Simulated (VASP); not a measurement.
# CdSe (F-43m) in VASP: notebook

CdSe is run at these levels: PBE0, r2SCANh; tasks: single point.

Everything below comes from runs of VASP 6.6.1. Logs are shortened: lines on timing, memory, paths and dates and some standing lists are left out, and cuts for length are marked.

## (1) The cell of the first run

It takes space group F-43m (No. 216, cubic). Conventional cell: a = 6.141 Å, b = 6.141 Å, c = 6.141 Å, α = 90.00°, β = 90.00°, γ = 90.00°. Within 3.5 Å of Cd (site symmetry -43m) lie 4 Se at 2.66 Å. Se (site symmetry -43m) has 4 Cd at 2.66 Å within 3.5 Å.

## (2) Single point, PBE0

Input file POSCAR:

```
CdSe
1.0
    0.0000000000      3.0702712000      3.0702712000
    3.0702712000      0.0000000000      3.0702712000
    3.0702712000      3.0702712000      0.0000000000
Cd Se
1 1
Direct
    0.0000000000      0.0000000000      0.0000000000
    0.7500000000      0.7500000000      0.7500000000
```

Input file INCAR.step1:

```
SYSTEM = CdSe
PREC = Accurate ; ENCUT = 400
EDIFF = 1E-5 ; ISMEAR = 0
SIGMA = 0.1 ; LREAL = .FALSE.
LASPH = .TRUE. ; NELM = 120
ALGO = Normal ; ISIF = 2
LWAVE = .TRUE. ; LCHARG = .FALSE.
GGA = PE ; NBANDS = 16
GGA_COMPAT = .FALSE.
```

Input file INCAR.step2:

```
SYSTEM = CdSe
PREC = Accurate ; ENCUT = 400
EDIFF = 1E-6 ; ISMEAR = 0
SIGMA = 0.1 ; LREAL = .FALSE.
LASPH = .TRUE. ; NELM = 120
ALGO = Normal ; ISIF = 2
LWAVE = .FALSE. ; LCHARG = .FALSE.
GGA = PE ; LHFCALC = .TRUE.
AEXX = 0.25 ; PRECFOCK = Normal
ISTART = 1 ; NBANDS = 16
GGA_COMPAT = .FALSE.
```

Input file KPOINTS:

```
Automatic mesh
0
G
  3 3 3
  0 0 0
```

Potentials or basis: VASP PAW PBE potentials, release 64 (Cd, Se).

The run is started by

```console
cat potpaw_PBE.64/Cd/POTCAR potpaw_PBE.64/Se/POTCAR > POTCAR
cp INCAR.step1 INCAR
mpirun -np 1 vasp_std > vasp.out
cp INCAR.step2 INCAR
mpirun -np 1 vasp_std > vasp.out
```

OUTCAR:

```text
SYSTEM = CdSe
   PREC = Accurate
   ENCUT = 400
   EDIFF = 1E-6
   ISMEAR = 0
   LREAL = .FALSE.
   LASPH = .TRUE.
   NELM = 120
   ISIF = 2
   GGA = PE
   LHFCALC = .TRUE.
   AEXX = 0.25
   PRECFOCK = Normal
   ISTART = 1

 ion  position               nearest neighbor table
   1  0.000  0.000  0.000-   2 2.66   2 2.66   2 2.66   2 2.66
   2  0.750  0.750  0.750-   1 2.66   1 2.66   1 2.66   1 2.66

  LATTYP: Found a face centered cubic cell.
 ALAT       =     6.1405424000

  Lattice vectors:

 A1 = (   0.0000000000,   3.0702712000,   3.0702712000)
 A2 = (   3.0702712000,   0.0000000000,   3.0702712000)
 A3 = (   3.0702712000,   3.0702712000,   0.0000000000)

Analysis of symmetry for initial positions (statically):
=====================================================================
 Subroutine PRICEL returns:
 Original cell was already a primitive cell.

 Routine SETGRP: Setting up the symmetry group for a
 face centered cubic supercell.

 Subroutine GETGRP returns: Found 24 space group operations
 (whereof 24 operations were pure point group operations)
 out of a pool of 48 trial point group operations.

The static configuration has the point symmetry T_d .

Analysis of symmetry for dynamics (positions and initial velocities):
=====================================================================
 Subroutine PRICEL returns:
 Original cell was already a primitive cell.

 Routine SETGRP: Setting up the symmetry group for a
 face centered cubic supercell.

 Subroutine GETGRP returns: Found 24 space group operations
 (whereof 24 operations were pure point group operations)
 out of a pool of 48 trial point group operations.

The dynamic configuration has the point symmetry T_d .

 Subroutine INISYM returns: Found 24 space group operations
 (whereof 24 operations are pure point group operations),
 and found     1 'primitive' translations

----------------------------------------------------------------------------------------

                                     Primitive cell

  volume of cell :      57.8842

  direct lattice vectors                    reciprocal lattice vectors
     0.000000000  3.070271200  3.070271200    -0.162852063  0.162852063  0.162852063
     3.070271200  0.000000000  3.070271200     0.162852063 -0.162852063  0.162852063
     3.070271200  3.070271200  0.000000000     0.162852063  0.162852063 -0.162852063

  length of vectors
     4.342019171  4.342019171  4.342019171     0.282068048  0.282068048  0.282068048

  position of ions in fractional coordinates (direct lattice)
     0.000000000  0.000000000  0.000000000
     0.750000000  0.750000000  0.750000000

  ion indices of the primitive-cell ions
   primitive index   ion index
                 1           1
                 2           2

----------------------------------------------------------------------------------------

 KPOINTS: Automatic mesh

Automatic generation of k-mesh.
 Grid dimensions read from file:
 generate k-points for:    3    3    3

 Generating k-lattice:

  Cartesian coordinates                     Fractional coordinates (reciprocal lattice)
    -0.054284021  0.054284021  0.054284021     0.333333333  0.000000000  0.000000000
     0.054284021 -0.054284021  0.054284021     0.000000000  0.333333333  0.000000000
     0.054284021  0.054284021 -0.054284021     0.000000000  0.000000000  0.333333333

  Length of vectors
     0.094022683  0.094022683  0.094022683

  Shift w.r.t. Gamma in fractional coordinates (k-lattice)
     0.000000000  0.000000000  0.000000000

 Subroutine IBZKPT returns following result:
 ===========================================

 Found      4 irreducible k-points:

 Following reciprocal coordinates:
            Coordinates               Weight
  0.000000  0.000000  0.000000      1.000000
  0.333333  0.000000  0.000000      8.000000
  0.333333  0.333333  0.000000      6.000000
 -0.333333  0.333333  0.000000     12.000000
   k-points           NKPTS =      4   k-points in BZ     NKDIM =     27   number of bands    NBANDS=     16
   number of dos      NEDOS =    301   number of ions     NIONS =      2
   total plane-waves  NPLWV =  21952
   dimension x,y,z NGX =    28 NGY =   28 NGZ =   28
   dimension x,y,z NGXF=    56 NGYF=   56 NGZF=   56
   ions per type =               1   1
   NGX,Y,Z   is equivalent  to a cutoff of  10.72, 10.72, 10.72 a.u.
   NGXF,Y,Z  is equivalent  to a cutoff of  21.44, 21.44, 21.44 a.u.
 SYSTEM =  CdSe
   PREC   = accura    normal or accurate (medium, high low for compatibility)
   ISTART =      1    job   : 0-new  1-cont  2-samecut
   ICHARG =      0    charge: 1-file 2-atom 10-const
   ISPIN  =      1    spin polarized calculation?
   LNONCOLLINEAR =      F non collinear calculations
   LSORBIT =      F    spin-orbit coupling
   LASPH  =      T    aspherical Exc in radial PAW
   ENCUT  =  400.0 eV  29.40 Ry    5.42 a.u.   7.08  7.08  7.08*2*pi/ulx,y,z
   NELM   =    120;   NELMIN=  2; NELMDL=  0     # of ELM steps
   EDIFF  = 0.1E-05   stopping-criterion for ELM
   LREAL  =      F    real-space projection
   EDIFFG = 0.1E-04   stopping-criterion for IOM
   NSW    =      0    number of steps for IOM
   IBRION =     -1    ionic relax: 0-MD 1-quasi-New 2-CG
   NFREE  =      0    steps in history (QN), initial steepest desc. (CG)
   ISIF   =      2    stress and relaxation
   ISYM   =      3    0-nonsym 1-usesym 2-fastsym
   POTIM  = 0.5000    time-step for ionic-motion
   TEBEG  =    0.0;   TEEND  =   0.0 temperature during run
   PSTRESS=    0.0 pullay stress
   NELECT =      18.0000    total number of electrons
   NUPDOWN=      -1.0000    fix difference up-down
   EMIN   =  10.00;   EMAX   =-10.00  energy-range for DOS
   EFERMI =   0.00;   METHOD = LEGACY
   ISMEAR =     0;   SIGMA  =   0.10  broadening in eV -4-tet -1-fermi 0-gaus
   EFERMI_NEDOS =   21; number of points for ismear=-14 and -15
   IALGO  =     38    algorithm
   IMIX   =      1    mixing-type and parameters
     AMIX     =   0.40;   BMIX     =  1.00
     AMIX_MAG =   1.60;   BMIX_MAG =  1.00
  volume/ion in A,a.u.               =      28.94       195.31
  Fermi-wavevector in a.u.,A,eV,Ry     =   1.109121  2.095935 16.737199  1.230149
  Thomas-Fermi vector in A             =   2.245657
   LORBIT       =      0    0 simple, 1 ext, 2 COOP (PROOUT), +10 PAW based schemes
   GGA     = PE    functional components
   LHFCALC =     T    Hartree Fock is set to
   PRECFOCK=normal    Normal, Fast or Accurate (Low or Medium for compatibility)
   ENCUT4O =  -1.0   cutoff for four orbital integrals eV
   NKREDX  =     1    reduce k-point grid by
   NKREDY  =     1    reduce k-point grid by
   NKREDZ  =     1    reduce k-point grid by
   AEXX    =    0.2500 exact exchange contribution
   HFSCREEN=    0.0000 screening length (either q_TF or 0.3 A-1)
   HFSCREENC=   0.0000 screening length for correlation (either q_TF or 0.3 A-1)
   ENCUTFOCK=  -1.0 apply spherical cutoff to Coloumb kernel
   IVDW    =     0    specifies the selected vdW correction
   LEPSILON=     F    determine dielectric tensor
   LRPA    =     F    only Hartree local field effects (RPA)
 non-spin polarized calculation
 Gauss-broadening in eV      SIGMA  =   0.10
  energy-cutoff  :      400.00
  volume of cell :       57.88
 maximum number of plane-waves:      1067
  NGX = 24; NGY = 24; NGZ = 24

 number of electron      17.9999991 magnetization

 Free energy of the ion-electron system (eV)
  ---------------------------------------------------
  ext. energy  EPLUGINS =         0.00000000
  ---------------------------------------------------
  free energy    TOTEN  =        -7.30270395 eV

  energy without entropy =       -7.30270395  energy(sigma->0) =       -7.30270395

 E-fermi :   0.2453     XC(G=0):  -6.8895

 val. band max:       -0.2341521161   @ k =   0.0000   0.0000   0.0000
 cond. band min:       2.0372599990   @ k =   0.0000   0.0000   0.0000
 fundamental gap:      2.2714121151
 Fermi energy:         0.2452787421

 k-point     1 :       0.0000    0.0000    0.0000
  band No.  band energies     occupation
      1     -13.7542      2.00000
      2      -9.3545      2.00000
      3      -9.3545      2.00000
      4      -9.3545      2.00000
      5      -9.0108      2.00000
      6      -9.0108      2.00000
[... 8 lines left out ...]
     15      12.7205      0.00000
     16      12.7205      0.00000

 k-point     2 :       0.3333    0.0000    0.0000
  band No.  band energies     occupation
      1     -13.4696      2.00000
      2      -9.2842      2.00000
      3      -9.2842      2.00000
      4      -9.0034      2.00000
      5      -9.0034      2.00000
      6      -8.9507      2.00000
[... 8 lines left out ...]
     15      12.1590      0.00000
     16      12.1590      0.00000

 k-point     3 :       0.3333    0.3333    0.0000
  band No.  band energies     occupation
      1     -13.3792      2.00000
      2      -9.1858      2.00000
      3      -9.1858      2.00000
      4      -9.1421      2.00000
      5      -8.9728      2.00000
      6      -8.8702      2.00000
[... 8 lines left out ...]
     15      13.6445      0.00000
     16      15.7508      0.00000

 k-point     4 :      -0.3333    0.3333    0.0000
  band No.  band energies     occupation
      1     -13.2888      2.00000
      2      -9.2175      2.00000
      3      -9.1834      2.00000
      4      -9.0452      2.00000
      5      -8.9997      2.00000
      6      -8.5543      2.00000
[... 8 lines left out ...]
     15      12.4160      0.00000
     16      15.7527      0.00000

------------------------ aborting loop because EDIFF is reached ----------------------------------------

  FORCE on cell =-STRESS in cart. coord.  units (eV):
  Direction    XX          YY          ZZ          XY          YZ          ZX
  --------------------------------------------------------------------------------------
  -------------------------------------------------------------------------------------
  Total        0.0892793      0.0892793      0.0892793     -0.0000000      0.0000000      0.0000000
  in kB        2.4711629      2.4711629      2.4711629     -0.0000000      0.0000000      0.0000000
  external PRESSURE =       2.4711629 kB  Pullay stress =       0.0000000 kB

 VOLUME and BASIS-vectors are now :
 -----------------------------------------------------------------------------
  energy-cutoff  :      400.00
  volume of cell :       57.88
      direct lattice vectors                 reciprocal lattice vectors
     0.000000000  3.070271200  3.070271200    -0.162852063  0.162852063  0.162852063
     3.070271200  0.000000000  3.070271200     0.162852063 -0.162852063  0.162852063
     3.070271200  3.070271200  0.000000000     0.162852063  0.162852063 -0.162852063

 POSITION                                       TOTAL-FORCE (eV/Angst)
 -----------------------------------------------------------------------------------
      0.00000      0.00000      0.00000         0.000000      0.000000      0.000000
      4.60541      4.60541      4.60541        -0.000000     -0.000000     -0.000000
 -----------------------------------------------------------------------------------
    total drift:                               -0.000077     -0.000102     -0.000060

  FREE ENERGIE OF THE ION-ELECTRON SYSTEM (eV)
  ---------------------------------------------------
  free  energy   TOTEN  =        -7.3027039493 eV

  energy  without entropy=       -7.3027039493  energy(sigma->0) =       -7.30270395
```

Run time: 74 s. Hardware: 1 thread of Intel Xeon (Emerald Rapids), shared host; peak memory 0.16 GiB.

What came out:

- Free energy: -7.3027 eV
- Pressure: 0.2 GPa
- Band gap on the k mesh: 2.27 eV

Levels at points of the mesh, in eV from the valence-band top:
```csv
k point,band 7,band 8,band 9,band 10,band 11,band 12
"(0.00, 0.00, 0.00)",0.00,0.00,0.00,2.27,7.73,7.73
```

Caveat: the k points lie up to 0.59 Å⁻¹ apart; the PAW data sets were made with another functional, which shifts forces and pressure a little.

## (3) Single point, r2SCANh

POSCAR is that of step 2.

Input file INCAR.step1:

```
SYSTEM = CdSe
ALGO = Normal
EDIFF = 1E-5
ENCUT = 440
GGA = PE
GGA_COMPAT = .False.
ISIF = 2
ISMEAR = 0
LASPH = .True.
LREAL = .False.
LWAVE = .True.
NBANDS = 16
NELM = 120
PREC = Accurate
SIGMA = 0.1
```

Input file INCAR.step2:

```
SYSTEM = CdSe
AEXX = 0.1
ALGO = Normal
EDIFF = 1E-6
ENCUT = 440
GGA_COMPAT = .False.
ISIF = 2
ISMEAR = 0
ISTART = 1
LASPH = .True.
LCHARG = .True.
LELF = .True.
LHFCALC = .True.
LMIXTAU = .True.
LREAL = .False.
LVHAR = .True.
LWAVE = .False.
METAGGA = R2SCAN
NBANDS = 16
NELM = 120
PREC = Accurate
PRECFOCK = Normal
SIGMA = 0.1
```

Input file KPOINTS:

```
k-points
0
Gamma
  3 3 3
  0 0 0
```

Potentials or basis: VASP PAW PBE potentials, release 64 (Cd, Se).

The run is started by

```console
cat potpaw_PBE.64/Cd/POTCAR potpaw_PBE.64/Se/POTCAR > POTCAR
cp INCAR.step1 INCAR
mpirun -np 1 vasp_std > vasp.out
cp INCAR.step2 INCAR
mpirun -np 1 vasp_std > vasp.out
```

OUTCAR:

```text
SYSTEM = CdSe
   AEXX = 0.1
   EDIFF = 1E-6
   ENCUT = 440
   ISIF = 2
   ISMEAR = 0
   ISTART = 1
   LASPH = .True.
   LHFCALC = .True.
   LREAL = .False.
   METAGGA = R2SCAN
   NELM = 120
   PREC = Accurate
   PRECFOCK = Normal

 ion  position               nearest neighbor table
   1  0.000  0.000  0.000-   2 2.66   2 2.66   2 2.66   2 2.66
   2  0.750  0.750  0.750-   1 2.66   1 2.66   1 2.66   1 2.66

  LATTYP: Found a face centered cubic cell.
 ALAT       =     6.1405424000

[... 250 lines left out ...]

------------------------ aborting loop because EDIFF is reached ----------------------------------------

  FORCE on cell =-STRESS in cart. coord.  units (eV):
  Direction    XX          YY          ZZ          XY          YZ          ZX
  --------------------------------------------------------------------------------------
  -------------------------------------------------------------------------------------
  Total        0.0857860      0.0857860      0.0857860      0.0000000      0.0000000     -0.0000000
  in kB        2.3744719      2.3744719      2.3744719      0.0000000      0.0000000     -0.0000000
  external PRESSURE =       2.3744719 kB  Pullay stress =       0.0000000 kB

 VOLUME and BASIS-vectors are now :
 -----------------------------------------------------------------------------
  energy-cutoff  :      440.00
  volume of cell :       57.88
      direct lattice vectors                 reciprocal lattice vectors
     0.000000000  3.070271200  3.070271200    -0.162852063  0.162852063  0.162852063
     3.070271200  0.000000000  3.070271200     0.162852063 -0.162852063  0.162852063
     3.070271200  3.070271200  0.000000000     0.162852063  0.162852063 -0.162852063

 POSITION                                       TOTAL-FORCE (eV/Angst)
 -----------------------------------------------------------------------------------
      0.00000      0.00000      0.00000         0.000000     -0.000000      0.000000
      4.60541      4.60541      4.60541        -0.000000      0.000000     -0.000000
 -----------------------------------------------------------------------------------
    total drift:                               -0.000011     -0.000027     -0.000013

  FREE ENERGIE OF THE ION-ELECTRON SYSTEM (eV)
  ---------------------------------------------------
  free  energy   TOTEN  =       -33.5703191169 eV

  energy  without entropy=      -33.5703191169  energy(sigma->0) =      -33.57031912
```

Run time: 65 s. Hardware: 1 thread of Intel Xeon 8481C, shared host; peak memory 0.17 GiB.

What came out:

* Free energy: -33.5703 eV
* Pressure: 0.2 GPa
* Band gap on the k mesh: 1.60 eV

Caveat: the k points lie up to 0.59 Å⁻¹ apart; the PAW data sets were made with another functional, which shifts forces and pressure a little.
